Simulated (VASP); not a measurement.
# PbS (Fm-3m) in VASP: phonons with PBE+D3(BJ)

Aim: the phonons of PbS with PBE+D3(BJ).

Everything below comes from runs of VASP 6.6.1. Logs are shortened: lines on timing, memory, paths and dates and some standing lists are left out, and cuts for length are marked.

### Step 1. The cell of the first run

It takes space group Fm-3m (No. 225, cubic). Conventional cell: a = 5.934 Å, b = 5.934 Å, c = 5.934 Å, α = 90.00°, β = 90.00°, γ = 90.00°. Within 3.9 Å of Pb (site symmetry m-3m) lie 6 S at 2.97 Å. S (site symmetry m-3m) has 6 Pb at 2.97 Å within 3.9 Å.

### Step 2. Phonons, PBE+D3(BJ)

File INCAR:

```
SYSTEM = PbS
PREC = Accurate
ENCUT = 500
EDIFF = 1E-8
ISMEAR = 0
SIGMA = 0.01
LREAL = .FALSE.
LASPH = .TRUE.
NELM = 120
ALGO = Normal
ISIF = 2
LWAVE = .FALSE.
LCHARG = .TRUE.
GGA = PE
IVDW = 12
NBANDS = 17
IBRION = 6
NFREE = 2
POTIM = 0.015
NSW = 1
GGA_COMPAT = .FALSE.
```

File KPOINTS:

```
Automatic mesh
0
G
  10 10 10
  0 0 0
```

File POSCAR:

```
PbS
1.0
    0.0000000000      2.9672171070      2.9672171070
    2.9672171070      0.0000000000      2.9672171070
    2.9672171070      2.9672171070      0.0000000000
Pb S
1 1
Direct
    0.5000000000      0.5000000000      0.5000000000
    0.0000000000      0.0000000000      0.0000000000
```

Potentials or basis: VASP PAW PBE potentials, release 64 (Pb_d, S).

Started as:

```sh
$ cat potpaw_PBE.64/Pb_d/POTCAR potpaw_PBE.64/S/POTCAR > POTCAR
$ mpirun -np 1 vasp_std > vasp.out
```

OUTCAR:

```text
SYSTEM = PbS
   PREC = Accurate
   ENCUT = 500
   EDIFF = 1E-8
   ISMEAR = 0
   LREAL = .FALSE.
   LASPH = .TRUE.
   NELM = 120
   ISIF = 2
   GGA = PE
   IVDW = 12
   IBRION = 6
   NFREE = 2
   POTIM = 0.015
   NSW = 1
 IVDW          = 12

 ion  position               nearest neighbor table
   1  0.500  0.500  0.500-   2 2.97   2 2.97   2 2.97   2 2.97   2 2.97   2 2.97
   2  0.000  0.000  0.000-   1 2.97   1 2.97   1 2.97   1 2.97   1 2.97   1 2.97

  LATTYP: Found a face centered cubic cell.
 ALAT       =     5.9344342140

  Lattice vectors:

 A1 = (   0.0000000000,   2.9672171070,   2.9672171070)
 A2 = (   2.9672171070,   0.0000000000,   2.9672171070)
 A3 = (   2.9672171070,   2.9672171070,   0.0000000000)

Analysis of symmetry for initial positions (statically):
=====================================================================
 Subroutine PRICEL returns:
 Original cell was already a primitive cell.

 Routine SETGRP: Setting up the symmetry group for a
 face centered cubic supercell.

 Subroutine GETGRP returns: Found 48 space group operations
 (whereof 48 operations were pure point group operations)
 out of a pool of 48 trial point group operations.

The static configuration has the point symmetry O_h .

Analysis of symmetry for dynamics (positions and initial velocities):
=====================================================================
 Subroutine PRICEL returns:
 Original cell was already a primitive cell.

 Routine SETGRP: Setting up the symmetry group for a
 face centered cubic supercell.

 Subroutine GETGRP returns: Found 48 space group operations
 (whereof 48 operations were pure point group operations)
 out of a pool of 48 trial point group operations.

The dynamic configuration has the point symmetry O_h .

 Subroutine INISYM returns: Found 48 space group operations
 (whereof 48 operations are pure point group operations),
 and found     1 'primitive' translations

----------------------------------------------------------------------------------------

                                     Primitive cell

  volume of cell :      52.2490

  direct lattice vectors                    reciprocal lattice vectors
     0.000000000  2.967217107  2.967217107    -0.168508061  0.168508061  0.168508061
     2.967217107  0.000000000  2.967217107     0.168508061 -0.168508061  0.168508061
     2.967217107  2.967217107  0.000000000     0.168508061  0.168508061 -0.168508061

  length of vectors
     4.196278675  4.196278675  4.196278675     0.291864522  0.291864522  0.291864522

  position of ions in fractional coordinates (direct lattice)
     0.500000000  0.500000000  0.500000000
     0.000000000  0.000000000  0.000000000

  ion indices of the primitive-cell ions
   primitive index   ion index
                 1           1
                 2           2

----------------------------------------------------------------------------------------

 KPOINTS: Automatic mesh

Automatic generation of k-mesh.
 Grid dimensions read from file:
 generate k-points for:   10   10   10

 Generating k-lattice:

  Cartesian coordinates                     Fractional coordinates (reciprocal lattice)
    -0.016850806  0.016850806  0.016850806     0.100000000  0.000000000  0.000000000
     0.016850806 -0.016850806  0.016850806     0.000000000  0.100000000  0.000000000
     0.016850806  0.016850806 -0.016850806     0.000000000  0.000000000  0.100000000

  Length of vectors
     0.029186452  0.029186452  0.029186452

  Shift w.r.t. Gamma in fractional coordinates (k-lattice)
     0.000000000  0.000000000  0.000000000

 Subroutine IBZKPT returns following result:
 ===========================================

 Found     47 irreducible k-points:

 Following reciprocal coordinates:
            Coordinates               Weight
  0.000000  0.000000  0.000000      1.000000
  0.100000  0.000000  0.000000      8.000000
  0.200000  0.000000  0.000000      8.000000
  0.300000  0.000000  0.000000      8.000000
  0.400000  0.000000  0.000000      8.000000
  0.500000  0.000000  0.000000      4.000000
[... 16 lines left out ...]
  0.300000  0.300000  0.000000      6.000000
  0.400000  0.300000  0.000000     24.000000
 [... further k-points ...]
   k-points           NKPTS =     47   k-points in BZ     NKDIM =     47   number of bands    NBANDS=     17
   number of dos      NEDOS =    301   number of ions     NIONS =      2
   total plane-waves  NPLWV =  32768
   dimension x,y,z NGX =    32 NGY =   32 NGZ =   32
   dimension x,y,z NGXF=    64 NGYF=   64 NGZF=   64
   ions per type =               1   1
   NGX,Y,Z   is equivalent  to a cutoff of  12.68, 12.68, 12.68 a.u.
   NGXF,Y,Z  is equivalent  to a cutoff of  25.36, 25.36, 25.36 a.u.
 SYSTEM =  PbS
   PREC   = accura    normal or accurate (medium, high low for compatibility)
   ISTART =      0    job   : 0-new  1-cont  2-samecut
   ICHARG =      2    charge: 1-file 2-atom 10-const
   ISPIN  =      1    spin polarized calculation?
   LNONCOLLINEAR =      F non collinear calculations
   LSORBIT =      F    spin-orbit coupling
   LASPH  =      T    aspherical Exc in radial PAW
   ENCUT  =  500.0 eV  36.75 Ry    6.06 a.u.   7.65  7.65  7.65*2*pi/ulx,y,z
   NELM   =    120;   NELMIN=  2; NELMDL= -5     # of ELM steps
   EDIFF  = 0.1E-07   stopping-criterion for ELM
   LREAL  =      F    real-space projection
   EDIFFG = 0.1E-06   stopping-criterion for IOM
   NSW    =     61    number of steps for IOM
   IBRION =      6    ionic relax: 0-MD 1-quasi-New 2-CG
   NFREE  =      2    steps in history (QN), initial steepest desc. (CG)
   ISIF   =      2    stress and relaxation
   ISYM   =      2    0-nonsym 1-usesym 2-fastsym
   POTIM  = 0.0150    time-step for ionic-motion
   TEBEG  =    0.0;   TEEND  =   0.0 temperature during run
   PSTRESS=    0.0 pullay stress
   NELECT =      20.0000    total number of electrons
   NUPDOWN=      -1.0000    fix difference up-down
   EMIN   =  10.00;   EMAX   =-10.00  energy-range for DOS
   EFERMI =   0.00;   METHOD = LEGACY
   ISMEAR =     0;   SIGMA  =   0.01  broadening in eV -4-tet -1-fermi 0-gaus
   EFERMI_NEDOS =   21; number of points for ismear=-14 and -15
   IALGO  =     38    algorithm
   IMIX   =      4    mixing-type and parameters
     AMIX     =   0.40;   BMIX     =  1.00
     AMIX_MAG =   1.60;   BMIX_MAG =  1.00
  volume/ion in A,a.u.               =      26.12       176.30
  Fermi-wavevector in a.u.,A,eV,Ry     =   1.188663  2.246248 19.223948  1.412920
  Thomas-Fermi vector in A             =   2.324788
   LORBIT       =      0    0 simple, 1 ext, 2 COOP (PROOUT), +10 PAW based schemes
   GGA     = PE    functional components
   LHFCALC =     F    Hartree Fock is set to
   AEXX    =    0.0000 exact exchange contribution
   IVDW    =    12    specifies the selected vdW correction
   LEPSILON=     F    determine dielectric tensor
   LRPA    =     F    only Hartree local field effects (RPA)
 finite differences with symmetry
 non-spin polarized calculation
 Gauss-broadening in eV      SIGMA  =   0.01
  energy-cutoff  :      500.00
  volume of cell :       52.25
 maximum number of plane-waves:      1363
   NGX = 15   NGY = 15   NGZ = 15

--------------------------------------- Ionic step        1  -------------------------------------------

 number of electron      19.9999998 magnetization

 Free energy of the ion-electron system (eV)
  ---------------------------------------------------
  ext. energy  EPLUGINS =         0.00000000
  ---------------------------------------------------
  free energy    TOTEN  =        -8.75658400 eV

  energy without entropy =       -8.75658400  energy(sigma->0) =       -8.75658400

------------------------ aborting loop because EDIFF is reached ----------------------------------------

 Edisp (eV)   -0.69335

 E8    (eV) :    -0.3122
[... 151 lines left out ...]
--------------------------------------- Ionic step        5  -------------------------------------------

 number of electron      19.9999998 magnetization

 Free energy of the ion-electron system (eV)
  ---------------------------------------------------
  ext. energy  EPLUGINS =         0.00000000
  ---------------------------------------------------
  free energy    TOTEN  =        -8.75652387 eV

  energy without entropy =       -8.75652387  energy(sigma->0) =       -8.75652387

 E-fermi :   5.9188     XC(G=0):  -9.6750

 val. band max:        5.8010556794   @ k =   0.5000   0.0000   0.0000
 cond. band min:       6.1731436940   @ k =   0.5000   0.0000   0.0000
 fundamental gap:      0.3720880146
 Fermi energy:         5.9188004544

 k-point     1 :       0.0000    0.0000    0.0000
  band No.  band energies     occupation
      1     -11.0189      2.00000
      2     -11.0189      2.00000
      3     -11.0189      2.00000
      4     -11.0024      2.00000
      5     -11.0024      2.00000
      6      -7.7808      2.00000
[... 457 lines left out ...]
      4     -10.9735      2.00000
      5     -10.9687      2.00000
      6      -6.5347      2.00000
[... 9 lines left out ...]
     16      16.8338      0.00000
     17      17.4217      0.00000

 [... further k-points ...]

------------------------ aborting loop because EDIFF is reached ----------------------------------------

 Edisp (eV)   -0.69335

 E8    (eV) :    -0.3122
[... 25 lines left out ...]
  FREE ENERGIE OF THE ION-ELECTRON SYSTEM (eV)
  ---------------------------------------------------
  free  energy   TOTEN  =        -9.4498750787 eV

  energy  without entropy=       -9.4498750787  energy(sigma->0) =       -9.44987508

 INTERNAL STRAIN TENSORS FROM DISPLACED ATOMS
 ============================================

 INTERNAL STRAIN TENSOR FOR ION    1 for displacements in x,y,z  (eV/Angst):
          X           Y           Z          XY          YZ          ZX
  --------------------------------------------------------------------------------
  x     0.00000     0.00000     0.00000     0.00000     0.00000     0.00000
  y     0.00000     0.00000     0.00000     0.00000     0.00000     0.00000
  z     0.00000     0.00000     0.00000     0.00000     0.00000     0.00000

 INTERNAL STRAIN TENSOR FOR ION    2 for displacements in x,y,z  (eV/Angst):
          X           Y           Z          XY          YZ          ZX
  --------------------------------------------------------------------------------
  x     0.00000     0.00000     0.00000     0.00000     0.00000     0.00000
  y     0.00000     0.00000     0.00000     0.00000     0.00000     0.00000
  z     0.00000     0.00000     0.00000     0.00000     0.00000     0.00000

 Eigenvectors and eigenvalues of the dynamical matrix
 ----------------------------------------------------

   1 f  =    2.157361 THz    13.555100 2PiTHz   71.961823 cm-1     8.922125 meV
             X         Y         Z           dx          dy          dz
      2.967217  2.967217  2.967217     0.000000    0.367634    0.000000
      0.000000  0.000000  0.000000     0.000000   -0.929971    0.000000
[... 21 lines left out ...]
   6 f/i=    0.003592 THz     0.022568 2PiTHz    0.119810 cm-1     0.014854 meV
             X         Y         Z           dx          dy          dz
      2.967217  2.967217  2.967217     0.000000    0.000000    0.929971
      0.000000  0.000000  0.000000     0.000000    0.000000    0.367634

 ELASTIC MODULI CONTR FROM IONIC RELAXATION (kBar)
 Direction    XX          YY          ZZ          XY          YZ          ZX
 --------------------------------------------------------------------------------
 XX           0.0000      0.0000      0.0000      0.0000      0.0000      0.0000
 YY           0.0000      0.0000      0.0000      0.0000      0.0000      0.0000
 ZZ           0.0000      0.0000      0.0000      0.0000      0.0000      0.0000
 XY           0.0000      0.0000      0.0000      0.0000      0.0000      0.0000
 YZ           0.0000      0.0000      0.0000      0.0000      0.0000      0.0000
 ZX           0.0000      0.0000      0.0000      0.0000      0.0000      0.0000
 --------------------------------------------------------------------------------
```

It took 4.2 min on 1 thread of Intel Xeon (Emerald Rapids), shared host; peak memory 0.33 GiB.

Results:

| Item | Value |
| --- | --- |
| Highest phonon frequency at Γ, LO-TO splitting left out | 72 cm⁻¹ |
| Dispersion energy per atom | -0.347 eV |

Phonon frequencies in cm⁻¹ (negative: imaginary):
```tsv
q point	frequencies
(0.000, 0.000, 0.000)	0 0 0 72 72 72
```

Caveat: spin-orbit coupling is left out, which moves the levels of the heavy elements.
